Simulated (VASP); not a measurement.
Si4N:

```
Si N
1.0
    -2.08485    2.77374    2.88168
     2.08485   -2.77374    2.88168
     2.08485    2.77374   -2.88168
Si N
4 1
Direct
  0.22245 0.22245 0.00000
  0.77755 0.77755 0.00000
  0.36146 0.86146 0.50000
  0.63854 0.13854 0.50000
  0.50000 0.50000 0.00000
```

The cell was generated, and may not be a known phase.

```yaml
Program: VASP 6.6.1
Task: relaxation of cell and atoms
Functional: PBE
Potentials_or_basis: VASP PAW PBE potentials, release 64 (Si, N)
Cutoff: 600 eV
k_mesh: 6 × 6 × 6
Occupations: gaussian, width 0.1 eV
Spin: no spin polarisation
```

At the start: pressure 70.5 GPa; volume 13.33 Å³/atom.

Where does the relaxation end?

Over 39 steps the energy falls by 1989.1 meV/atom and the volume is 17.32 Å³/atom (+29.9 %); space group Immm (No. 71, to 0.1 Å) before and after.

The path:
| step | energy change (eV) | largest force (eV/Å) | pressure (GPa) | volume (Å³) |
| --- | --- | --- | --- | --- |
| 1 | 0.0000 | 31.6826 | 70.47 | 66.66 |
| 2 | 0.3548 | 11.1295 | -6.13 | 130.65 |
| 3 | -2.7848 | 1.4440 | -11.81 | 118.58 |
| 4 | -3.2949 | 1.7113 | -12.26 | 114.29 |
| 5 | -4.4669 | 2.3151 | -9.83 | 99.32 |
| 6 | -6.0919 | 2.0677 | -1.37 | 82.45 |
| 7 | -6.8460 | 1.4002 | 8.23 | 74.42 |
| 8 | -7.0707 | 1.9069 | 16.91 | 70.50 |
| 9 | -7.0697 | 1.9025 | 22.14 | 68.75 |
| 10 | -7.0819 | 1.9385 | 19.17 | 69.71 |
| 11 | -8.5712 | 2.4504 | -11.01 | 85.84 |
| 12 | -8.7002 | 1.9799 | -6.06 | 80.67 |
| 13 | -8.7039 | 2.0802 | -7.05 | 81.54 |
| 14 | -9.0493 | 1.0123 | 2.92 | 77.01 |
| 15 | -9.1014 | 0.5269 | -0.41 | 78.12 |
| 16 | -9.1810 | 0.4385 | 0.02 | 77.38 |
| 17 | -9.2251 | 0.3649 | 0.93 | 76.39 |
| 18 | -9.2258 | 0.4049 | 1.14 | 76.21 |
| 19 | -9.2879 | 0.3870 | 1.00 | 76.87 |
| 20 | -9.4026 | 0.3761 | 1.84 | 78.76 |
| 21 | -9.4084 | 0.3066 | 2.48 | 79.47 |
| 22 | -9.4360 | 0.2043 | 1.90 | 80.42 |
| 23 | -9.4941 | 0.3042 | 0.42 | 83.26 |
| 24 | -9.4071 | 1.7729 | -1.45 | 89.03 |
| 25 | -9.5032 | 0.5729 | 0.12 | 84.57 |
| 26 | -9.5704 | 0.4908 | -1.06 | 85.69 |
| 27 | -9.7396 | 0.9184 | -3.66 | 88.87 |
| 28 | -9.6734 | 1.3736 | -7.89 | 94.52 |
| 29 | -9.8047 | 1.0256 | -5.05 | 90.67 |
| 30 | -9.8784 | 0.6739 | -4.08 | 90.22 |
| 31 | -9.9143 | 0.2710 | -2.91 | 89.75 |
| 32 | -9.9200 | 0.2291 | -2.39 | 89.52 |
| 33 | -9.9213 | 0.2062 | -2.05 | 89.38 |
| 34 | -9.9314 | 0.1893 | -1.44 | 88.65 |
| 35 | -9.9439 | 0.1726 | 0.29 | 86.74 |
| 36 | -9.9439 | 0.1798 | 0.42 | 86.60 |
| 37 | -9.9454 | 0.0245 | 0.13 | 86.51 |
| 38 | -9.9454 | 0.0318 | 0.16 | 86.52 |
| 39 | -9.9457 | 0.0253 | 0.08 | 86.60 |

Final structure:
```xyz
5
Lattice="-2.5244 2.2824 3.7577 2.5244 -2.2824 3.7577 2.5244 2.2824 -3.7577" Properties=species:S:1:pos:R:3 pbc="T T T"
Si    0.0000    0.0000    2.0687
Si    0.0000    0.0000    5.4468
Si    2.5244    0.0000    2.5741
Si    0.0000    2.2824    1.1837
N     0.0000    0.0000    3.7577
```

Caveat: the volume moved by over 15 % at a fixed basis, so the end points are rough; an odd number of electrons without spin polarisation forces a metal; a magnetic or distorted state may lie lower.

The PBE cell relaxation behind this (5 atoms in its input) took 19 min on one MPI rank of Intel Xeon Platinum 8488C (Sapphire Rapids). Launch command: `mpirun -np 1 vasp_std > vasp.out`. The host was shared, so the time is rough.
